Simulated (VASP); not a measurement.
# SiRu (Pm-3m) in VASP: a series of runs

Aim: see how the results for SiRu move with the level of theory and the settings. Levels: PBEsol, PBEsol+U, PBE. Tasks: density of states, elastic constants, electric field gradients.

Everything below comes from runs of VASP 6.6.1. Logs are shortened: lines on timing, memory, paths and dates and some standing lists are left out, and cuts for length are marked.

## Step 1: The cell of the first run

Symmetry: Pm-3m, No. 221, cubic system. Conventional cell: a = 2.916 Å, b = 2.916 Å, c = 2.916 Å, α = 90.00°, β = 90.00°, γ = 90.00°. Within 3.3 Å of Ru (site symmetry m-3m) lie 8 Si at 2.53 Å and 6 Ru at 2.92 Å. Within 3.3 Å of Si (site symmetry m-3m) lie 8 Ru at 2.53 Å and 6 Si at 2.92 Å.

## Step 2: Density of states, PBEsol

File POSCAR:

```
SiRu
1.0
    2.9161240700      0.0000000000      0.0000000000
    0.0000000000      2.9161240700      0.0000000000
    0.0000000000      0.0000000000      2.9161240700
Ru Si
1 1
Direct
    0.0000000000      0.0000000000      0.0000000000
    0.5000000000      0.5000000000      0.5000000000
```

File INCAR.step1:

```
SYSTEM = SiRu
PREC = Accurate
ENCUT = 400
EDIFF = 1E-6
ISMEAR = -1
SIGMA = 0.05
LREAL = .False.
LASPH = .True.
NELM = 120
ALGO = Normal
ISIF = 2
LWAVE = .False.
LCHARG = .True.
LMAXMIX = 4
GGA = PS
NBANDS = 16
GGA_COMPAT = .False.
NEDOS = 2001
LORBIT = 11
```

File KPOINTS.step1:

```
regular mesh
0
Gamma
  9 9 9
  0 0 0
```

File INCAR.step2:

```
SYSTEM = SiRu
PREC = Accurate
ENCUT = 400
EDIFF = 1E-6
ISMEAR = -5
SIGMA = 0.05
LREAL = .False.
LASPH = .True.
NELM = 120
ALGO = Normal
ISIF = 2
LWAVE = .False.
LCHARG = .False.
LMAXMIX = 4
GGA = PS
LORBIT = 11
NBANDS = 16
NEDOS = 2001
ICHARG = 11
GGA_COMPAT = .False.
```

File KPOINTS.step2:

```
regular mesh
0
Gamma
  14 14 14
  0 0 0
```

Potentials or basis: VASP PAW PBE potentials, release 64 (Ru_pv, Si).

On the command line:

```console
cat potpaw_PBE.64/Ru_pv/POTCAR potpaw_PBE.64/Si/POTCAR > POTCAR
cp INCAR.step1 INCAR
cp KPOINTS.step1 KPOINTS
mpirun -np 1 vasp_std > vasp.out
cp INCAR.step2 INCAR
cp KPOINTS.step2 KPOINTS
mpirun -np 1 vasp_std > vasp.out
```

OUTCAR:

```text
SYSTEM = SiRu
   PREC = Accurate
   ENCUT = 400
   EDIFF = 1E-6
   ISMEAR = -5
   LREAL = .False.
   LASPH = .True.
   NELM = 120
   ISIF = 2
   GGA = PS
   LORBIT = 11
   ICHARG = 11

 ion  position               nearest neighbor table
   1  0.000  0.000  0.000-   2 2.53   2 2.53   2 2.53   2 2.53   2 2.53   2 2.53   2 2.53   2 2.53

   2  0.500  0.500  0.500-   1 2.53   1 2.53   1 2.53   1 2.53   1 2.53   1 2.53   1 2.53   1 2.53

  LATTYP: Found a simple cubic cell.
 ALAT       =     2.9161240700

  Lattice vectors:

 A1 = (   2.9161240700,   0.0000000000,   0.0000000000)
 A2 = (   0.0000000000,   2.9161240700,   0.0000000000)
 A3 = (   0.0000000000,   0.0000000000,   2.9161240700)

Analysis of symmetry for initial positions (statically):
=====================================================================
 Subroutine PRICEL returns:
 Original cell was already a primitive cell.

 Routine SETGRP: Setting up the symmetry group for a
 simple cubic supercell.

 Subroutine GETGRP returns: Found 48 space group operations
 (whereof 48 operations were pure point group operations)
 out of a pool of 48 trial point group operations.

The static configuration has the point symmetry O_h .

Analysis of symmetry for dynamics (positions and initial velocities):
=====================================================================
 Subroutine PRICEL returns:
 Original cell was already a primitive cell.

 Routine SETGRP: Setting up the symmetry group for a
 simple cubic supercell.

 Subroutine GETGRP returns: Found 48 space group operations
 (whereof 48 operations were pure point group operations)
 out of a pool of 48 trial point group operations.

The dynamic configuration has the point symmetry O_h .

 Subroutine INISYM returns: Found 48 space group operations
 (whereof 48 operations are pure point group operations),
 and found     1 'primitive' translations

----------------------------------------------------------------------------------------

                                     Primitive cell

  volume of cell :      24.7981

  direct lattice vectors                    reciprocal lattice vectors
     2.916124070  0.000000000  0.000000000     0.342920938  0.000000000  0.000000000
     0.000000000  2.916124070  0.000000000     0.000000000  0.342920938  0.000000000
     0.000000000  0.000000000  2.916124070     0.000000000  0.000000000  0.342920938

  length of vectors
     2.916124070  2.916124070  2.916124070     0.342920938  0.342920938  0.342920938

  position of ions in fractional coordinates (direct lattice)
[... 89 lines left out ...]
   POTIM  = 0.5000    time-step for ionic-motion
   TEBEG  =    0.0;   TEEND  =   0.0 temperature during run
   PSTRESS=    0.0 pullay stress
   NELECT =      18.0000    total number of electrons
   NUPDOWN=      -1.0000    fix difference up-down
   EMIN   =  10.00;   EMAX   =-10.00  energy-range for DOS
   EFERMI =   0.00;   METHOD = LEGACY
   ISMEAR =    -5;   SIGMA  =   0.05  broadening in eV -4-tet -1-fermi 0-gaus
   EFERMI_NEDOS =   21; number of points for ismear=-14 and -15
   IALGO  =     38    algorithm
   IMIX   =      4    mixing-type and parameters
     AMIX     =   0.40;   BMIX     =  1.00
     AMIX_MAG =   1.60;   BMIX_MAG =  1.00
  volume/ion in A,a.u.               =      12.40        83.67
  Fermi-wavevector in a.u.,A,eV,Ry     =   1.471272  2.780301 29.451737  2.164642
  Thomas-Fermi vector in A             =   2.586428
   LORBIT       =     11    0 simple, 1 ext, 2 COOP (PROOUT), +10 PAW based schemes
   GGA     = PS    functional components
   LHFCALC =     F    Hartree Fock is set to
   AEXX    =    0.0000 exact exchange contribution
   IVDW    =     0    specifies the selected vdW correction
   LEPSILON=     F    determine dielectric tensor
   LRPA    =     F    only Hartree local field effects (RPA)
 non-spin polarized calculation
 Fermi weights with tetrahedron method with Bloechl corrections
  energy-cutoff  :      400.00
  volume of cell :       24.80
 maximum number of plane-waves:       468
 NGX is ok and might be reduce to    20

 number of electron      18.0000012 magnetization

 Free energy of the ion-electron system (eV)
  ---------------------------------------------------
  ext. energy  EPLUGINS =         0.00000000
  ---------------------------------------------------
  free energy    TOTEN  =       -17.34762619 eV

  energy without entropy =      -17.34762619  energy(sigma->0) =      -17.34762619

 E-fermi :  13.5098     XC(G=0): -13.3539

 val. band max:       13.4811146612   @ k =   0.5000   0.5000   0.4286
 cond. band min:      13.5344496750   @ k =   0.5000   0.3571   0.2857
 fundamental gap:      0.0533350138
 Fermi energy:        13.5097694019

 k-point     1 :       0.0000    0.0000    0.0000
  band No.  band energies     occupation
      1     -29.4785      2.00000
      2     -29.4785      2.00000
      3     -29.4785      2.00000
      4       0.1238      2.00000
      5       8.1601      2.00000
      6       8.1601      2.00000
[... 433 lines left out ...]
      3     -29.4476      2.00000
      4       2.9764      2.00000
      5       6.9814      2.00000
      6       8.9744      2.00000
[... 8 lines left out ...]
     15      24.2271      0.00000
     16      25.5435      0.00000

 [... further k-points ...]

------------------------ aborting loop because EDIFF is reached ----------------------------------------

  FORCE on cell =-STRESS in cart. coord.  units (eV):
  Direction    XX          YY          ZZ          XY          YZ          ZX
  --------------------------------------------------------------------------------------
  -------------------------------------------------------------------------------------
  Total        0.0244637      0.0244637      0.0244637     -0.0000000     -0.0000000     -0.0000000
  in kB        1.5805740      1.5805740      1.5805740     -0.0000000     -0.0000000     -0.0000000
  external PRESSURE =       1.5805740 kB  Pullay stress =       0.0000000 kB

 VOLUME and BASIS-vectors are now :
 -----------------------------------------------------------------------------
  energy-cutoff  :      400.00
  volume of cell :       24.80
      direct lattice vectors                 reciprocal lattice vectors
     2.916124070  0.000000000  0.000000000     0.342920938  0.000000000  0.000000000
     0.000000000  2.916124070  0.000000000     0.000000000  0.342920938  0.000000000
     0.000000000  0.000000000  2.916124070     0.000000000  0.000000000  0.342920938

 POSITION                                       TOTAL-FORCE (eV/Angst)
 -----------------------------------------------------------------------------------
      0.00000      0.00000      0.00000         0.000000      0.000000      0.000000
      1.45806      1.45806      1.45806         0.000000      0.000000      0.000000
 -----------------------------------------------------------------------------------
    total drift:                               -0.000000     -0.000000     -0.000000

  FREE ENERGIE OF THE ION-ELECTRON SYSTEM (eV)
  ---------------------------------------------------
  free  energy   TOTEN  =       -17.3476261927 eV

  energy  without entropy=      -17.3476261927  energy(sigma->0) =      -17.34762619

 total charge

# of ion       s       p       d       tot
------------------------------------------
    1        0.333   6.315   6.261  12.910
    2        0.728   0.837   0.000   1.565
--------------------------------------------------
tot          1.061   7.152   6.261  14.474
```

Run time: 18 s. Hardware: 1 thread of Intel Xeon Platinum 8375C at 2.90GHz (Ice Lake), shared host; peak memory 0.15 GiB.

Results:

```
Valence electrons inside the program's atomic spheres : Ru 12.91; Si 1.56
```

Levels at points of the mesh, in eV from the Fermi level:
| k point | band 7 | band 8 | band 9 | band 10 | band 11 | band 12 |
| --- | --- | --- | --- | --- | --- | --- |
| (0.00, 0.00, 0.00) | -1.07 | -1.07 | -1.07 | 2.48 | 2.48 | 2.48 |
| (0.50, 0.00, 0.00) | -3.52 | -3.52 | -0.73 | 1.00 | 5.26 | 8.76 |
| (0.50, 0.50, 0.00) | -4.43 | -2.67 | -2.67 | 0.50 | 3.17 | 4.26 |
| (0.50, 0.50, 0.50) | -3.34 | 0.61 | 0.61 | 2.60 | 2.60 | 2.60 |

Caveat: the PAW data sets were made with another functional, which shifts forces and pressure a little; tetrahedron occupations give inexact forces and stress in metals.

## Step 3: Density of states, PBEsol+U

POSCAR is that of step 2.

File INCAR.step1:

```
ALGO     = Normal         # electronic algorithm
EDIFF    = 1E-6           # SCF threshold, eV
ENCUT    = 400            # plane-wave cutoff, eV
GGA      = PS             # functional
GGA_COMPAT= False        
ISIF     = 2              # what is computed and relaxed
ISMEAR   = -1             # smearing method
LASPH    = True           # aspherical terms in the spheres
LCHARG   = True           # write CHGCAR
LDAU     = True           # DFT+U
LDAUJ    = 0 0          
LDAUL    = 2 -1           # shell
LDAUPRINT= 1            
LDAUTYPE = 2            
LDAUU    = 4 0            # U, eV
LMAXMIX  = 4              # l up to which the mixer works
LORBIT   = 11             # projections on sites
LREAL    = False          # projectors in reciprocal space
LWAVE    = False          # write WAVECAR
NBANDS   = 16             # bands
NEDOS    = 2001           # points of the DOS
NELM     = 200            # most SCF steps
PREC     = Accurate       # precision mode
SIGMA    = 0.05           # smearing width, eV
```

File KPOINTS.step1:

```
k-points
0
Gamma
  9 9 9
```

File INCAR.step2:

```
ALGO     = Normal         # electronic algorithm
EDIFF    = 1E-6           # SCF threshold, eV
ENCUT    = 400            # plane-wave cutoff, eV
GGA      = PS             # functional
GGA_COMPAT= False        
ICHARG   = 11             # starting density
ISIF     = 2              # what is computed and relaxed
ISMEAR   = -5             # smearing method
LASPH    = True           # aspherical terms in the spheres
LCHARG   = False          # write CHGCAR
LDAU     = True           # DFT+U
LDAUJ    = 0 0          
LDAUL    = 2 -1           # shell
LDAUPRINT= 1            
LDAUTYPE = 2            
LDAUU    = 4 0            # U, eV
LMAXMIX  = 4              # l up to which the mixer works
LORBIT   = 11             # projections on sites
LREAL    = False          # projectors in reciprocal space
LWAVE    = False          # write WAVECAR
NBANDS   = 16             # bands
NEDOS    = 1001           # points of the DOS
NELM     = 200            # most SCF steps
PREC     = Accurate       # precision mode
SIGMA    = 0.05           # smearing width, eV
```

File KPOINTS.step2:

```
k-points
0
Gamma
  14 14 14
```

Potentials or basis: VASP PAW PBE potentials, release 64 (Ru_pv, Si).

On the command line:

```console
cat potpaw_PBE.64/Ru_pv/POTCAR potpaw_PBE.64/Si/POTCAR > POTCAR
cp INCAR.step1 INCAR
cp KPOINTS.step1 KPOINTS
mpirun -np 1 vasp_std > vasp.out
cp INCAR.step2 INCAR
cp KPOINTS.step2 KPOINTS
mpirun -np 1 vasp_std > vasp.out
```

Run time: 19 s. Hardware: 1 thread of Intel Xeon Platinum 8375C at 2.90GHz (Ice Lake), shared host; peak memory 0.14 GiB.

The run converged. Its results:

| Quantity | Value |
| --- | --- |
| Valence electrons inside the program's atomic spheres | Ru 12.98; Si 1.54 |

Levels at points of the mesh, in eV from the Fermi level:
| k point | band 7 | band 8 | band 9 | band 10 | band 11 | band 12 |
| --- | --- | --- | --- | --- | --- | --- |
| (0.00, 0.00, 0.00) | -1.58 | -1.58 | -1.58 | 2.50 | 2.50 | 2.50 |
| (0.50, 0.00, 0.00) | -3.94 | -3.94 | -1.25 | 1.19 | 5.28 | 8.59 |
| (0.50, 0.50, 0.00) | -4.39 | -3.14 | -3.14 | 0.71 | 2.83 | 4.42 |
| (0.50, 0.50, 0.50) | -3.37 | 0.82 | 0.82 | 2.70 | 2.70 | 2.70 |

Eigenvalues of the final occupation matrices:
```
    site  spin  trace               eigenvalues
site 1 d     1   3.20  0.53 0.53 0.72 0.72 0.72
site 1 d     2   3.20  0.53 0.53 0.72 0.72 0.72
```

Caveat: the PAW data sets were made with another functional, which shifts forces and pressure a little; U without spin polarisation on a metal has little footing; the U is typed as a test and isn't derived for this compound; tetrahedron occupations give inexact forces and stress in metals.

## Step 4: Density of states, PBEsol+U

POSCAR is that of step 3.

File INCAR.step1:

```
SYSTEM = SiRu
  PREC = Accurate
  ENCUT = 400
  EDIFF = 1E-6
  ISMEAR = -1
  SIGMA = 0.05
  LREAL = .FALSE.
  LASPH = .TRUE.
  NELM = 200
  ALGO = Normal
  ISIF = 2
  LWAVE = .FALSE.
  LCHARG = .TRUE.
  LMAXMIX = 4
  LDAU = .TRUE.
  LDAUTYPE = 2
  LDAUL = 2 -1
  LDAUU = 6 0
  LDAUJ = 0 0
  LDAUPRINT = 1
  GGA = PS
  NBANDS = 16
  GGA_COMPAT = .FALSE.
  NEDOS = 2001
  LORBIT = 11
```

File KPOINTS.step1:

```
regular mesh
0
G
  9 9 9
  0 0 0
```

File INCAR.step2:

```
SYSTEM = SiRu
  PREC = Accurate
  ENCUT = 400
  EDIFF = 1E-6
  ISMEAR = -5
  SIGMA = 0.05
  LREAL = .FALSE.
  LASPH = .TRUE.
  NELM = 200
  ALGO = Normal
  ISIF = 2
  LWAVE = .FALSE.
  LCHARG = .FALSE.
  LMAXMIX = 4
  LDAU = .TRUE.
  LDAUTYPE = 2
  LDAUL = 2 -1
  LDAUU = 6 0
  LDAUJ = 0 0
  LDAUPRINT = 1
  GGA = PS
  LORBIT = 11
  NBANDS = 16
  NEDOS = 1001
  ICHARG = 11
  GGA_COMPAT = .FALSE.
```

File KPOINTS.step2:

```
regular mesh
0
G
  14 14 14
  0 0 0
```

On the command line:

```console
cat potpaw_PBE.64/Ru_pv/POTCAR potpaw_PBE.64/Si/POTCAR > POTCAR
cp INCAR.step1 INCAR
cp KPOINTS.step1 KPOINTS
mpirun -np 1 vasp_std > vasp.out
cp INCAR.step2 INCAR
cp KPOINTS.step2 KPOINTS
mpirun -np 1 vasp_std > vasp.out
```

Run time: 20 s. Hardware: 1 thread of Intel Xeon Platinum 8375C at 2.90GHz (Ice Lake), shared host; peak memory 0.14 GiB.

It converged, with:

```yaml
Valence_electrons_inside_the_program's_atomic_spheres: Ru 13.02; Si 1.53
```

Levels at points of the mesh, in eV from the Fermi level:
```csv
k point,band 6,band 7,band 8,band 9,band 10,band 11,band 12,band 13
"(0.00, 0.00, 0.00)",-5.10,-1.92,-1.92,-1.92,2.51,2.51,2.51,9.36
"(0.50, 0.00, 0.00)",-4.23,-4.23,-4.07,-1.60,1.33,5.28,8.48,8.48
"(0.50, 0.50, 0.00)",-4.37,-4.37,-3.46,-3.46,0.88,2.61,4.53,5.79
"(0.50, 0.50, 0.50)",-7.82,-3.40,0.99,0.99,2.75,2.75,2.75,5.83
```

Eigenvalues of the final occupation matrices:
| site | spin | trace | eigenvalues |
| --- | --- | --- | --- |
| site 1 d | 1 | 3.22 | 0.51 0.51 0.73 0.73 0.73 |
| site 1 d | 2 | 3.22 | 0.51 0.51 0.73 0.73 0.73 |

Caveat: the PAW data sets were made with another functional, which shifts forces and pressure a little; U without spin polarisation on a metal has little footing; the U is typed as a test and isn't derived for this compound; tetrahedron occupations give inexact forces and stress in metals.

## Step 5: Density of states, PBEsol+U

POSCAR is that of step 4.

File INCAR.step1:

```
SYSTEM = SiRu
PREC = Accurate ; ENCUT = 400
EDIFF = 1E-6 ; ISMEAR = -1
SIGMA = 0.05 ; LREAL = .FALSE.
LASPH = .TRUE. ; NELM = 200
ALGO = Normal ; ISIF = 2
LWAVE = .FALSE. ; LCHARG = .TRUE.
LMAXMIX = 4 ; LDAU = .TRUE.
LDAUTYPE = 2 ; LDAUL = 2 -1
LDAUU = 8 0 ; LDAUJ = 0 0
LDAUPRINT = 1 ; GGA = PS
NBANDS = 16 ; GGA_COMPAT = .FALSE.
NEDOS = 2001 ; LORBIT = 11
```

KPOINTS.step1 is that of step 4.

File INCAR.step2:

```
SYSTEM = SiRu
PREC = Accurate ; ENCUT = 400
EDIFF = 1E-6 ; ISMEAR = -5
SIGMA = 0.05 ; LREAL = .FALSE.
LASPH = .TRUE. ; NELM = 200
ALGO = Normal ; ISIF = 2
LWAVE = .FALSE. ; LCHARG = .FALSE.
LMAXMIX = 4 ; LDAU = .TRUE.
LDAUTYPE = 2 ; LDAUL = 2 -1
LDAUU = 8 0 ; LDAUJ = 0 0
LDAUPRINT = 1 ; GGA = PS
LORBIT = 10 ; NEDOS = 2001
ICHARG = 11 ; GGA_COMPAT = .FALSE.
```

KPOINTS.step2 is that of step 4.

On the command line:

```console
cat potpaw_PBE.64/Ru_pv/POTCAR potpaw_PBE.64/Si/POTCAR > POTCAR
cp INCAR.step1 INCAR
cp KPOINTS.step1 KPOINTS
mpirun -np 1 vasp_std > vasp.out
cp INCAR.step2 INCAR
cp KPOINTS.step2 KPOINTS
mpirun -np 1 vasp_std > vasp.out
```

Wall time 22 s (1 thread of Intel Xeon Platinum 8375C at 2.90GHz (Ice Lake), shared host); peak memory 0.14 GiB.

The run converged. Its results:

| Property | Result |
| --- | --- |
| Valence electrons inside the program's atomic spheres | Ru 13.06; Si 1.52 |

Levels at points of the mesh, in eV from the Fermi level:
```tsv
k point	band 5	band 6	band 7	band 8	band 9	band 10	band 11	band 12	band 13
(0.00, 0.00, 0.00)	-4.93	-4.93	-2.36	-2.36	-2.36	2.51	2.51	2.51	9.42
(0.50, 0.00, 0.00)	-8.36	-4.60	-4.60	-3.88	-2.05	1.54	5.29	8.35	8.35
(0.50, 0.50, 0.00)	-4.37	-4.36	-4.36	-3.87	-3.87	1.11	2.32	4.65	5.78
(0.50, 0.50, 0.50)	-8.09	-8.09	-3.41	1.22	1.22	2.78	2.78	2.78	5.58
```

Eigenvalues of the final occupation matrices:
```tsv
site	spin	trace	eigenvalues
site 1 d	1	3.24	0.50 0.50 0.75 0.75 0.75
site 1 d	2	3.24	0.50 0.50 0.75 0.75 0.75
```

Caveat: the PAW data sets were made with another functional, which shifts forces and pressure a little; U without spin polarisation on a metal has little footing; the U is typed as a test and isn't derived for this compound; tetrahedron occupations give inexact forces and stress in metals.

## Step 6: Elastic constants, PBE

File INCAR:

```
PREC = Accurate ; ENCUT = 500
EDIFF = 1E-8 ; ISMEAR = -1
SIGMA = 0.05 ; LREAL = F
LASPH = T ; NELM = 120
ALGO = Normal ; ISIF = 3
LWAVE = F ; LCHARG = T
GGA = PE ; IBRION = 6
NFREE = 2 ; POTIM = 0.015
NSW = 1 ; GGA_COMPAT = F
```

File KPOINTS:

```
regular mesh
0
Gamma
  7 7 7
```

POSCAR is that of step 5.

Potentials or basis: VASP PAW PBE potentials, release 64 (Ru_pv, Si).

On the command line:

```console
cat potpaw_PBE.64/Ru_pv/POTCAR potpaw_PBE.64/Si/POTCAR > POTCAR
mpirun -np 1 vasp_std > vasp.out
```

It took 5.7 min on 1 thread of AMD EPYC 7R13, shared host; peak memory 0.16 GiB.

Results (log left out):

```yaml
Elastic_constants_C11_C12_C44: 509, 166, 36 GPa
Voigt_bulk_modulus: 281 GPa
Highest_phonon_frequency_at_Γ_LO-TO_splitting_left_out: 230 cm⁻¹
```

Phonon frequencies in cm⁻¹ (negative: imaginary):
| q point | frequencies |
| --- | --- |
| (0.000, 0.000, 0.000) | 0 0 0 230 230 230 |

Elastic tensor in Voigt notation (GPa, in the Cartesian axes of the cell as first typed):
```
509 166 166   0   0   0
166 509 166   0   0   0
166 166 509   0   0   0
  0   0   0  36   0   0
  0   0   0   0  36   0
  0   0   0   0   0  36
```

Clamped-ion elastic tensor (GPa):
```
509 166 166   0   0   0
166 509 166   0   0   0
166 166 509   0   0   0
  0   0   0  36   0   0
  0   0   0   0  36   0
  0   0   0   0   0  36
```

Note on the elastic constants: the cell is under a pressure of 6.7 GPa, the mean of the first three numbers on OUTCAR's first "in kB" line. That line isn't among those quoted here. With IBRION = 6, VASP's tables follow a convention in which the nine constants of the upper-left block (C11, C12, …, C33) lack the cell's pressure, while stability, moduli and sound speeds follow from the slopes of stress against strain, which include it. So 6.7 GPa was added to those nine, and the others, such as C44, are unchanged. That makes C11 509 GPa in place of 502, and the Voigt bulk modulus 281 GPa in place of 274.

Caveat: the cell is under stress, which shifts elastic constants.

(Continued in part 2 of 2.)
